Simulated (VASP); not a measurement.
# LiCl (Fm-3m) in VASP: settings compared

LiCl is run at these levels: r2SCAN, PBE; tasks: single point.

Program: VASP 6.6.1. These are calculated values, not measurements. Logs are shortened: lines on timing, memory, paths and dates and some standing lists are left out, and cuts for length are marked.

## 1. The cell of the first run

The structure is cubic, space group Fm-3m (No. 225). The conventional cell has a = 5.112 Å, b = 5.112 Å, c = 5.112 Å, α = 90.00°, β = 90.00°, γ = 90.00°. Li (site symmetry m-3m) has 6 Cl at 2.56 Å within 3.4 Å. Cl (site symmetry m-3m) has 6 Li at 2.56 Å within 3.4 Å.

## 2. Single point, r2SCAN

Input file POSCAR:

```
LiCl
1.0
    0.0000000000      2.5560252063      2.5560252063
    2.5560252063      0.0000000000      2.5560252063
    2.5560252063      2.5560252063      0.0000000000
Li Cl
1 1
Direct
    0.0000000000      0.0000000000      0.0000000000
    0.5000000000      0.5000000000      0.5000000000
```

Input file INCAR.step1:

```
SYSTEM = LiCl
PREC = Accurate
ENCUT = 830
ISMEAR = 0
SIGMA = 0.01
LREAL = .False.
LASPH = .True.
NELM = 120
NBANDS = 12
GGA = PE
ALGO = Normal
EDIFF = 1E-5
LWAVE = .True.
LCHARG = .False.
GGA_COMPAT = .False.
```

Input file INCAR.step2:

```
SYSTEM = LiCl
PREC = Accurate
ENCUT = 830
EDIFF = 1E-6
ISMEAR = 0
SIGMA = 0.01
LREAL = .False.
LASPH = .True.
NELM = 120
ALGO = Normal
ISIF = 2
LWAVE = .False.
LCHARG = .False.
METAGGA = R2SCAN
LMIXTAU = .True.
NBANDS = 12
ISTART = 1
GGA_COMPAT = .False.
```

Input file KPOINTS:

```
regular mesh
0
Gamma
  4 4 4
  0 0 0
```

Potentials or basis: VASP PAW PBE potentials, release 64 (Li_sv, Cl).

Run with:

```console
cat potpaw_PBE.64/Li_sv/POTCAR potpaw_PBE.64/Cl/POTCAR > POTCAR
cp INCAR.step1 INCAR
mpirun -np 1 vasp_std > vasp.out
cp INCAR.step2 INCAR
mpirun -np 1 vasp_std > vasp.out
```

OUTCAR:

```text
SYSTEM = LiCl
   PREC = Accurate
   ENCUT = 830
   EDIFF = 1E-6
   ISMEAR = 0
   LREAL = .False.
   LASPH = .True.
   NELM = 120
   ISIF = 2
   METAGGA = R2SCAN
   ISTART = 1

 ion  position               nearest neighbor table
   1  0.000  0.000  0.000-   2 2.56   2 2.56   2 2.56   2 2.56   2 2.56   2 2.56
   2  0.500  0.500  0.500-   1 2.56   1 2.56   1 2.56   1 2.56   1 2.56   1 2.56

  LATTYP: Found a face centered cubic cell.
 ALAT       =     5.1120504126

  Lattice vectors:

 A1 = (   0.0000000000,   2.5560252063,   2.5560252063)
 A2 = (   2.5560252063,   0.0000000000,   2.5560252063)
 A3 = (   2.5560252063,   2.5560252063,   0.0000000000)

Analysis of symmetry for initial positions (statically):
=====================================================================
 Subroutine PRICEL returns:
 Original cell was already a primitive cell.

 Routine SETGRP: Setting up the symmetry group for a
 face centered cubic supercell.

 Subroutine GETGRP returns: Found 48 space group operations
 (whereof 48 operations were pure point group operations)
 out of a pool of 48 trial point group operations.

The static configuration has the point symmetry O_h .

Analysis of symmetry for dynamics (positions and initial velocities):
=====================================================================
 Subroutine PRICEL returns:
 Original cell was already a primitive cell.

 Routine SETGRP: Setting up the symmetry group for a
 face centered cubic supercell.

 Subroutine GETGRP returns: Found 48 space group operations
 (whereof 48 operations were pure point group operations)
 out of a pool of 48 trial point group operations.

The dynamic configuration has the point symmetry O_h .

 Subroutine INISYM returns: Found 48 space group operations
 (whereof 48 operations are pure point group operations),
 and found     1 'primitive' translations

----------------------------------------------------------------------------------------

                                     Primitive cell

  volume of cell :      33.3984

  direct lattice vectors                    reciprocal lattice vectors
     0.000000000  2.556025206  2.556025206    -0.195616224  0.195616224  0.195616224
     2.556025206  0.000000000  2.556025206     0.195616224 -0.195616224  0.195616224
     2.556025206  2.556025206  0.000000000     0.195616224  0.195616224 -0.195616224

  length of vectors
     3.614765513  3.614765513  3.614765513     0.338817239  0.338817239  0.338817239

  position of ions in fractional coordinates (direct lattice)
     0.000000000  0.000000000  0.000000000
     0.500000000  0.500000000  0.500000000

  ion indices of the primitive-cell ions
   primitive index   ion index
                 1           1
                 2           2

----------------------------------------------------------------------------------------

 KPOINTS: regular mesh

Automatic generation of k-mesh.
 Grid dimensions read from file:
 generate k-points for:    4    4    4

 Generating k-lattice:

  Cartesian coordinates                     Fractional coordinates (reciprocal lattice)
    -0.048904056  0.048904056  0.048904056     0.250000000  0.000000000  0.000000000
     0.048904056 -0.048904056  0.048904056     0.000000000  0.250000000  0.000000000
     0.048904056  0.048904056 -0.048904056     0.000000000  0.000000000  0.250000000

  Length of vectors
     0.084704310  0.084704310  0.084704310

  Shift w.r.t. Gamma in fractional coordinates (k-lattice)
     0.000000000  0.000000000  0.000000000

 Subroutine IBZKPT returns following result:
 ===========================================

 Found      8 irreducible k-points:

 Following reciprocal coordinates:
            Coordinates               Weight
  0.000000  0.000000  0.000000      1.000000
  0.250000  0.000000  0.000000      8.000000
  0.500000  0.000000  0.000000      4.000000
  0.250000  0.250000  0.000000      6.000000
  0.500000  0.250000  0.000000     24.000000
 -0.250000  0.250000  0.000000     12.000000
  0.500000  0.500000  0.000000      3.000000
 -0.250000  0.500000  0.250000      6.000000
   k-points           NKPTS =      8   k-points in BZ     NKDIM =      8   number of bands    NBANDS=     12
   number of dos      NEDOS =    301   number of ions     NIONS =      2
   total plane-waves  NPLWV =  46656
   dimension x,y,z NGX =    36 NGY =   36 NGZ =   36
   dimension x,y,z NGXF=    72 NGYF=   72 NGZF=   72
   ions per type =               1   1
   NGX,Y,Z   is equivalent  to a cutoff of  16.56, 16.56, 16.56 a.u.
   NGXF,Y,Z  is equivalent  to a cutoff of  33.11, 33.11, 33.11 a.u.
 SYSTEM =  LiCl
   PREC   = accura    normal or accurate (medium, high low for compatibility)
   ISTART =      1    job   : 0-new  1-cont  2-samecut
   ICHARG =      0    charge: 1-file 2-atom 10-const
   ISPIN  =      1    spin polarized calculation?
   LNONCOLLINEAR =      F non collinear calculations
   LSORBIT =      F    spin-orbit coupling
   LASPH  =      T    aspherical Exc in radial PAW
   ENCUT  =  830.0 eV  61.00 Ry    7.81 a.u.   8.49  8.49  8.49*2*pi/ulx,y,z
   NELM   =    120;   NELMIN=  2; NELMDL=  0     # of ELM steps
   EDIFF  = 0.1E-05   stopping-criterion for ELM
   LREAL  =      F    real-space projection
   EDIFFG = 0.1E-04   stopping-criterion for IOM
   NSW    =      0    number of steps for IOM
   IBRION =     -1    ionic relax: 0-MD 1-quasi-New 2-CG
   NFREE  =      0    steps in history (QN), initial steepest desc. (CG)
   ISIF   =      2    stress and relaxation
   ISYM   =      2    0-nonsym 1-usesym 2-fastsym
   POTIM  = 0.5000    time-step for ionic-motion
   TEBEG  =    0.0;   TEEND  =   0.0 temperature during run
   PSTRESS=    0.0 pullay stress
   NELECT =      10.0000    total number of electrons
   NUPDOWN=      -1.0000    fix difference up-down
   EMIN   =  10.00;   EMAX   =-10.00  energy-range for DOS
   EFERMI =   0.00;   METHOD = LEGACY
   ISMEAR =     0;   SIGMA  =   0.01  broadening in eV -4-tet -1-fermi 0-gaus
   EFERMI_NEDOS =   21; number of points for ismear=-14 and -15
   IALGO  =     38    algorithm
   IMIX   =      4    mixing-type and parameters
     AMIX     =   0.40;   BMIX     =  1.00
     AMIX_MAG =   1.60;   BMIX_MAG =  1.00
  volume/ion in A,a.u.               =      16.70       112.69
  Fermi-wavevector in a.u.,A,eV,Ry     =   1.095216  2.069658 16.320156  1.199498
  Thomas-Fermi vector in A             =   2.231535
   LORBIT       =      0    0 simple, 1 ext, 2 COOP (PROOUT), +10 PAW based schemes
   METAGGA = R2SCAN    functional components
   LHFCALC =     F    Hartree Fock is set to
   AEXX    =    0.0000 exact exchange contribution
   IVDW    =     0    specifies the selected vdW correction
   LEPSILON=     F    determine dielectric tensor
   LRPA    =     F    only Hartree local field effects (RPA)
 non-spin polarized calculation
 Gauss-broadening in eV      SIGMA  =   0.01
  energy-cutoff  :      830.00
  volume of cell :       33.40
 maximum number of plane-waves:      1837
 NGX is ok and might be reduce to    36
   NGX = 17   NGY = 17   NGZ = 17

 number of electron      10.0000002 magnetization

 Free energy of the ion-electron system (eV)
  ---------------------------------------------------
  ext. energy  EPLUGINS =         0.00000000
  ---------------------------------------------------
  free energy    TOTEN  =       -12.58263629 eV

  energy without entropy =      -12.58263629  energy(sigma->0) =      -12.58263629

 E-fermi :   0.3645     XC(G=0):  -9.2079

 val. band max:        0.2696200083   @ k =   0.0000   0.0000   0.0000
 cond. band min:       7.6255534950   @ k =   0.0000   0.0000   0.0000
 fundamental gap:      7.3559334867
 Fermi energy:         0.3644511421

 k-point     1 :       0.0000    0.0000    0.0000
  band No.  band energies     occupation
      1     -44.5273      2.00000
      2     -13.7499      2.00000
      3       0.2696      2.00000
      4       0.2696      2.00000
      5       0.2696      2.00000
      6       7.6256      0.00000
      7      12.9398      0.00000
      8      12.9398      0.00000
      9      12.9398      0.00000
     10      15.6750      0.00000
     11      15.6750      0.00000
     12      16.1770      0.00000

 k-point     2 :       0.2500    0.0000    0.0000
  band No.  band energies     occupation
      1     -44.5259      2.00000
      2     -13.4686      2.00000
      3      -1.3350      2.00000
      4       0.1237      2.00000
      5       0.1237      2.00000
      6       8.4055      0.00000
      7      11.8147      0.00000
      8      11.8147      0.00000
      9      12.1981      0.00000
     10      15.0677      0.00000
     11      15.0677      0.00000
     12      17.1699      0.00000

 k-point     3 :       0.5000    0.0000    0.0000
  band No.  band energies     occupation
      1     -44.5245      2.00000
      2     -13.1525      2.00000
      3      -2.6159      2.00000
      4      -0.0083      2.00000
      5      -0.0083      2.00000
      6       7.8143      0.00000
      7      10.5788      0.00000
      8      10.5788      0.00000
      9      14.5844      0.00000
     10      18.3373      0.00000
     11      18.3373      0.00000
     12      18.4557      0.00000

 k-point     4 :       0.2500    0.2500    0.0000
  band No.  band energies     occupation
      1     -44.5255      2.00000
      2     -13.3627      2.00000
      3      -1.2590      2.00000
      4      -0.3422      2.00000
      5      -0.3422      2.00000
      6       9.8526      0.00000
      7      10.4862      0.00000
      8      10.9051      0.00000
      9      13.8153      0.00000
     10      13.8153      0.00000
     11      16.6825      0.00000
     12      19.1783      0.00000

 k-point     5 :       0.5000    0.2500    0.0000
  band No.  band energies     occupation
      1     -44.5241      2.00000
      2     -13.0281      2.00000
      3      -2.2827      2.00000
      4      -1.0595      2.00000
      5      -0.4752      2.00000
      6       9.2528      0.00000
      7      10.7616      0.00000
      8      12.1403      0.00000
      9      12.4880      0.00000
     10      16.0842      0.00000
     11      18.8168      0.00000
     12      19.9569      0.00000

 k-point     6 :      -0.2500    0.2500    0.0000
  band No.  band energies     occupation
      1     -44.5246      2.00000
      2     -13.1488      2.00000
      3      -1.8744      2.00000
      4      -1.2144      2.00000
      5      -0.0319      2.00000
      6       9.3054      0.00000
      7      11.3127      0.00000
      8      11.3657      0.00000
      9      12.1269      0.00000
     10      15.4801      0.00000
     11      18.8318      0.00000
     12      18.8515      0.00000

 k-point     7 :       0.5000    0.5000    0.0000
  band No.  band energies     occupation
      1     -44.5237      2.00000
      2     -12.8936      2.00000
      3      -2.7124      2.00000
      4      -0.8739      2.00000
      5      -0.8739      2.00000
      6       9.0527      0.00000
      7       9.1818      0.00000
      8      13.9326      0.00000
      9      15.7612      0.00000
     10      15.7612      0.00000
     11      18.1356      0.00000
     12      19.8225      0.00000

 k-point     8 :      -0.2500    0.5000    0.2500
  band No.  band energies     occupation
      1     -44.5237      2.00000
      2     -12.9031      2.00000
      3      -1.9162      2.00000
      4      -1.9162      2.00000
      5      -0.8195      2.00000
      6      10.7831      0.00000
      7      11.3664      0.00000
      8      11.5561      0.00000
      9      11.5561      0.00000
     10      17.5280      0.00000
     11      17.5280      0.00000
     12      19.8695      0.00000

------------------------ aborting loop because EDIFF is reached ----------------------------------------

  FORCE on cell =-STRESS in cart. coord.  units (eV):
  Direction    XX          YY          ZZ          XY          YZ          ZX
  --------------------------------------------------------------------------------------
  -------------------------------------------------------------------------------------
  Total       -0.0783758     -0.0783758     -0.0783758      0.0000000      0.0000000     -0.0000000
  in kB       -3.7598204     -3.7598204     -3.7598204      0.0000000      0.0000000     -0.0000000
  external PRESSURE =      -3.7598204 kB  Pullay stress =       0.0000000 kB

 VOLUME and BASIS-vectors are now :
 -----------------------------------------------------------------------------
  energy-cutoff  :      830.00
  volume of cell :       33.40
      direct lattice vectors                 reciprocal lattice vectors
     0.000000000  2.556025206  2.556025206    -0.195616224  0.195616224  0.195616224
     2.556025206  0.000000000  2.556025206     0.195616224 -0.195616224  0.195616224
     2.556025206  2.556025206  0.000000000     0.195616224  0.195616224 -0.195616224

 POSITION                                       TOTAL-FORCE (eV/Angst)
 -----------------------------------------------------------------------------------
      0.00000      0.00000      0.00000         0.000000     -0.000000     -0.000000
      2.55603      2.55603      2.55603        -0.000000      0.000000      0.000000
 -----------------------------------------------------------------------------------
    total drift:                                0.000000      0.000000      0.000000

  FREE ENERGIE OF THE ION-ELECTRON SYSTEM (eV)
  ---------------------------------------------------
  free  energy   TOTEN  =       -12.5826362898 eV

  energy  without entropy=      -12.5826362898  energy(sigma->0) =      -12.58263629
```

Run time: 28 s. Hardware: 1 thread of Intel Xeon Platinum 8375C at 2.90GHz (Ice Lake), shared host; peak memory 0.21 GiB.

What came out:

```
Free energy            : -12.5826 eV
Pressure               : -0.4 GPa
Band gap on the k mesh : 7.36 eV
```

Levels at points of the mesh, in eV from the valence-band top:
| k point | band 3 | band 4 | band 5 | band 6 | band 7 | band 8 |
| --- | --- | --- | --- | --- | --- | --- |
| (0.00, 0.00, 0.00) | 0.00 | 0.00 | 0.00 | 7.36 | 12.67 | 12.67 |
| (0.50, 0.00, 0.00) | -2.89 | -0.28 | -0.28 | 7.54 | 10.31 | 10.31 |
| (0.50, 0.50, 0.00) | -2.98 | -1.14 | -1.14 | 8.78 | 8.91 | 13.66 |

Caveat: the k points lie up to 0.53 Å⁻¹ apart; the PAW data sets were made with another functional, which shifts forces and pressure a little. r2SCAN opens gaps a little over a GGA but as a rule still falls short of measured ones.

(Continued in part 2 of 2.)
